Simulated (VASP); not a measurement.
Input of a VASP 6.6.1 run:

The input INCAR:

```
ALGO = Normal
DIPOL = 0.5 0.5 0.500
EDIFF = 1E-6
ENCUT = 400
GGA = PE
GGA_COMPAT = F
IDIPOL = 3
ISIF = 2
ISMEAR = 0
IVDW = 12
LASPH = T
LCHARG = F
LDIPOL = T
LREAL = F
LWAVE = F
NBANDS = 18
NELM = 120
NELMDL = -8
PREC = Accurate
SIGMA = 0.02
```

File KPOINTS:

```
k-points
0
Gamma
  9 9 1
```

The input POSCAR:

```
Te2Pt
1.0
    4.0270000000      0.0000000000      0.0000000000
   -2.0135000000      3.4874843010      0.0000000000
    0.0000000000      0.0000000000     31.4383923286
Te Pt
2 1
Direct
    0.6666666667      0.3333333333      0.4544187888
    0.3333333333      0.6666666667      0.5455812112
    0.0000000000      0.0000000000      0.5000000000
```

Potentials or basis: VASP PAW PBE potentials, release 64 (Te, Pt).

Command:

```bash
$ cat potpaw_PBE.64/Te/POTCAR potpaw_PBE.64/Pt/POTCAR > POTCAR
$ mpirun -np 1 vasp_std > vasp.out
```

Problem. Estimate the largest force.

Solution. 0.551 eV/Å.

Problem. Estimate the band gap on the k mesh.

Solution. 0.67 eV (least direct gap 1.11 eV).

Problem. Predict the dispersion energy per atom.

Solution. -0.335 eV.

Forces in eV/Å, atoms in the order of the input:
```
Te   0.000  0.000  0.551
Te   0.000  0.000 -0.551
Pt   0.000  0.000  0.000
```

Caveat: spin-orbit coupling is left out, which moves the levels of the heavy elements.

Run time: the PBE+D3(BJ) single point behind this (3 atoms in its input) took 48 s on one MPI rank of Intel Xeon 8481C. The host was shared, so the time is rough.
